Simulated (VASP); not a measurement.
# Sc2BP3 (P4_2/mnm) in VASP: single point with PBE

Aim: the single point of Sc2BP3 with PBE.

Program: VASP 6.6.1. These are calculated values, not measurements. Logs are shortened: lines on timing, memory, paths and dates and some standing lists are left out, and cuts for length are marked.

### Step 1. The cell of the first run

Symmetry: P4_2/mnm, No. 136, tetragonal system. The conventional cell has a = 6.954 Å, b = 6.954 Å, c = 4.443 Å, α = 90.00°, β = 90.00°, γ = 90.00°. Sc (site symmetry m2m) has 1 B at 1.76 Å within 2.3 Å. B (site symmetry mmm) has 2 Sc at 1.76 Å and 2 P at 2.22 Å within 2.3 Å. P (site symmetry -4) has 2 P at 2.22 Å and 4 Sc at 2.79 Å within 2.9 Å. P (site symmetry mmm) has 2 B at 2.22 Å and 4 Sc at 2.83 Å within 2.9 Å.

The cell was built from a structure type or drawn by symmetry, and may not be a known phase.

### Step 2. Single point, PBE

File INCAR:

```
SYSTEM = Sc2BP3
ALGO = Normal
EDIFF = 1E-6
ENCUT = 520
GGA = PE
ISIF = 2
ISMEAR = 0
LASPH = .True.
LCHARG = .False.
LREAL = .False.
LWAVE = .False.
NBANDS = 52
NELM = 60
PREC = Accurate
SIGMA = 0.1
```

File KPOINTS:

```
k-points
0
Gamma
  4 4 4
  0 0 0
```

File POSCAR:

```
Sc2BP3
1.0
    6.9544134300      0.0000000000      0.0000000000
    0.0000000000      6.9544134300      0.0000000000
    0.0000000000      0.0000000000      4.4431424400
Sc B P
4 2 6
Direct
    0.8210710200      0.1789289800      0.0000000000
    0.1789289800      0.8210710200      0.0000000000
    0.3210710200      0.3210710200      0.5000000000
    0.6789289800      0.6789289800      0.5000000000
    0.0000000000      0.0000000000      0.0000000000
    0.5000000000      0.5000000000      0.5000000000
    0.0000000000      0.5000000000      0.2500000000
    0.0000000000      0.5000000000      0.7500000000
    0.5000000000      0.0000000000      0.2500000000
    0.5000000000      0.0000000000      0.7500000000
    0.0000000000      0.0000000000      0.5000000000
    0.5000000000      0.5000000000      0.0000000000
```

Potentials or basis: VASP PAW PBE potentials, release 64 (Sc_sv, B, P).

The run is started by

```console
> cat potpaw_PBE.64/Sc_sv/POTCAR potpaw_PBE.64/B/POTCAR potpaw_PBE.64/P/POTCAR > POTCAR
> mpirun -np 1 vasp_std > vasp.out
```

OUTCAR:

```text
SYSTEM = Sc2BP3
   EDIFF = 1E-6
   ENCUT = 520
   GGA = PE
   ISIF = 2
   ISMEAR = 0
   LASPH = .True.
   LREAL = .False.
   NELM = 60
   PREC = Accurate

 ion  position               nearest neighbor table
   1  0.821  0.179  0.000-   5 1.76   7 2.79   8 2.79   9 2.79  10 2.79  11 2.83  11 2.83  12 3.16

   2  0.179  0.821  0.000-   5 1.76   7 2.79   8 2.79   9 2.79  10 2.79  11 2.83  11 2.83  12 3.16

   3  0.321  0.321  0.500-   6 1.76   7 2.79   8 2.79   9 2.79  10 2.79  12 2.83  12 2.83  11 3.16

   4  0.679  0.679  0.500-   6 1.76   7 2.79   8 2.79   9 2.79  10 2.79  12 2.83  12 2.83  11 3.16

   5  0.000  0.000  0.000-   1 1.76   2 1.76  11 2.22  11 2.22
   6  0.500  0.500  0.500-   3 1.76   4 1.76  12 2.22  12 2.22
   7  0.000  0.500  0.250-   8 2.22   8 2.22   3 2.79   4 2.79   1 2.79   2 2.79
   8  0.000  0.500  0.750-   7 2.22   7 2.22   3 2.79   4 2.79   1 2.79   2 2.79
   9  0.500  0.000  0.250-  10 2.22  10 2.22   3 2.79   4 2.79   1 2.79   2 2.79
  10  0.500  0.000  0.750-   9 2.22   9 2.22   3 2.79   4 2.79   1 2.79   2 2.79
  11  0.000  0.000  0.500-   5 2.22   5 2.22   1 2.83   1 2.83   2 2.83   2 2.83   3 3.16   4 3.16

  12  0.500  0.500  0.000-   6 2.22   6 2.22   3 2.83   3 2.83   4 2.83   4 2.83   1 3.16   2 3.16

  LATTYP: Found a simple tetragonal cell.
 ALAT       =     6.9544134300
 C/A-ratio  =     0.6388953554

  Lattice vectors:

 A1 = (   6.9544134300,   0.0000000000,   0.0000000000)
 A2 = (   0.0000000000,   6.9544134300,   0.0000000000)
 A3 = (   0.0000000000,   0.0000000000,   4.4431424400)

Analysis of symmetry for initial positions (statically):
=====================================================================
 Subroutine PRICEL returns:
 Original cell was already a primitive cell.

 Routine SETGRP: Setting up the symmetry group for a
 simple tetragonal supercell.

 Subroutine GETGRP returns: Found 16 space group operations
 (whereof  8 operations were pure point group operations)
 out of a pool of 16 trial point group operations.

The static configuration has the point symmetry D_2h.
 The point group associated with its full space group is D_4h.

Analysis of symmetry for dynamics (positions and initial velocities):
=====================================================================
 Subroutine PRICEL returns:
 Original cell was already a primitive cell.

 Routine SETGRP: Setting up the symmetry group for a
 simple tetragonal supercell.

 Subroutine GETGRP returns: Found 16 space group operations
 (whereof  8 operations were pure point group operations)
 out of a pool of 16 trial point group operations.

[... 127 lines left out ...]
   EMIN   =  10.00;   EMAX   =-10.00  energy-range for DOS
   EFERMI =   0.00;   METHOD = LEGACY
   ISMEAR =     0;   SIGMA  =   0.10  broadening in eV -4-tet -1-fermi 0-gaus
   EFERMI_NEDOS =   21; number of points for ismear=-14 and -15
   IALGO  =     38    algorithm
   IMIX   =      4    mixing-type and parameters
     AMIX     =   0.40;   BMIX     =  1.00
     AMIX_MAG =   1.60;   BMIX_MAG =  1.00
  volume/ion in A,a.u.               =      17.91       120.84
  Fermi-wavevector in a.u.,A,eV,Ry     =   1.177699  2.225529 18.870949  1.386976
  Thomas-Fermi vector in A             =   2.314041
   LORBIT       =      0    0 simple, 1 ext, 2 COOP (PROOUT), +10 PAW based schemes
   GGA     = PE    functional components
   LHFCALC =     F    Hartree Fock is set to
   AEXX    =    0.0000 exact exchange contribution
   IVDW    =     0    specifies the selected vdW correction
   LEPSILON=     F    determine dielectric tensor
   LRPA    =     F    only Hartree local field effects (RPA)
 non-spin polarized calculation
 Gauss-broadening in eV      SIGMA  =   0.10
  energy-cutoff  :      520.00
  volume of cell :      214.89
 maximum number of plane-waves:      5808
 NGX is ok and might be reduce to    54
   NGX = 25   NGY = 25   NGZ = 17

 number of electron      80.0000004 magnetization

 Free energy of the ion-electron system (eV)
  ---------------------------------------------------
  ext. energy  EPLUGINS =         0.00000000
  ---------------------------------------------------
  free energy    TOTEN  =       -64.18797012 eV

  energy without entropy =      -64.14556228  energy(sigma->0) =      -64.16676620

 E-fermi :   5.1308     XC(G=0): -10.1008

 val. band max:        5.1268897548   @ k =   0.2500   0.2500   0.2500
 cond. band min:       5.2042777508   @ k =   0.5000   0.2500   0.5000
 fundamental gap:      0.0773879959
 Fermi energy:         5.1307999234

 k-point     1 :       0.0000    0.0000    0.0000
  band No.  band energies     occupation
      1     -43.5185      2.00000
      2     -43.5185      2.00000
      3     -43.5167      2.00000
      4     -43.5141      2.00000
      5     -22.5506      2.00000
      6     -22.5277      2.00000
[... 979 lines left out ...]
     51       8.1071      0.00000
     52       8.1535      0.00000

------------------------ aborting loop because EDIFF is reached ----------------------------------------

  FORCE on cell =-STRESS in cart. coord.  units (eV):
  Direction    XX          YY          ZZ          XY          YZ          ZX
  --------------------------------------------------------------------------------------
  -------------------------------------------------------------------------------------
  Total       30.2934527     30.2934527    -12.9663755     -0.0000000      0.0000000      0.0000000
  in kB      225.8645696    225.8645696    -96.6758344     -0.0000000      0.0000000      0.0000000
  external PRESSURE =     118.3511016 kB  Pullay stress =       0.0000000 kB

 VOLUME and BASIS-vectors are now :
 -----------------------------------------------------------------------------
  energy-cutoff  :      520.00
  volume of cell :      214.89
      direct lattice vectors                 reciprocal lattice vectors
     6.954413430  0.000000000  0.000000000     0.143793579  0.000000000  0.000000000
     0.000000000  6.954413430  0.000000000     0.000000000  0.143793579  0.000000000
     0.000000000  0.000000000  4.443142440     0.000000000  0.000000000  0.225065933

 POSITION                                       TOTAL-FORCE (eV/Angst)
 -----------------------------------------------------------------------------------
      5.71007      1.24435      0.00000        -6.814389      6.814389      0.000000
      1.24435      5.71007      0.00000         6.814389     -6.814389      0.000000
      2.23286      2.23286      2.22157        -6.814389     -6.814389      0.000000
      4.72155      4.72155      2.22157         6.814389      6.814389      0.000000
      0.00000      0.00000      0.00000         0.000000      0.000000      0.000000
      3.47721      3.47721      2.22157         0.000000      0.000000      0.000000
      0.00000      3.47721      1.11079         0.000000      0.000000     -0.000000
      0.00000      3.47721      3.33236        -0.000000      0.000000      0.000000
      3.47721      0.00000      1.11079         0.000000      0.000000      0.000000
      3.47721      0.00000      3.33236         0.000000      0.000000      0.000000
      0.00000      0.00000      2.22157         0.000000      0.000000      0.000000
      3.47721      3.47721      0.00000         0.000000      0.000000      0.000000
 -----------------------------------------------------------------------------------
    total drift:                                0.000000     -0.000000      0.000000

  FREE ENERGIE OF THE ION-ELECTRON SYSTEM (eV)
  ---------------------------------------------------
  free  energy   TOTEN  =       -64.1879701247 eV

  energy  without entropy=      -64.1455622838  energy(sigma->0) =      -64.16676620
```

Wall time 2.8 min (1 thread of Intel Xeon 6975P-C (Granite Rapids), shared host); peak memory 0.4 GiB.

Results:

- Free energy: -64.1880 eV
- Pressure: 11.8 GPa
- Largest force: 9.637 eV/Å
- Band gap on the k mesh: zero (bands 40 and 41 overlap by 1.12 eV)

Forces on the atoms (eV/Å):
```
Sc  -6.814  6.814  0.000
Sc   6.814 -6.814  0.000
Sc  -6.814 -6.814  0.000
Sc   6.814  6.814  0.000
B    0.000  0.000  0.000
B    0.000  0.000  0.000
P    0.000  0.000  0.000
P    0.000  0.000  0.000
P    0.000  0.000  0.000
P    0.000  0.000  0.000
P    0.000  0.000  0.000
P    0.000  0.000  0.000
```

Caveat: the cell stands under pressure; forces of over 1 eV/Å act on the atoms, so gaps and moduli don't describe the material at rest.
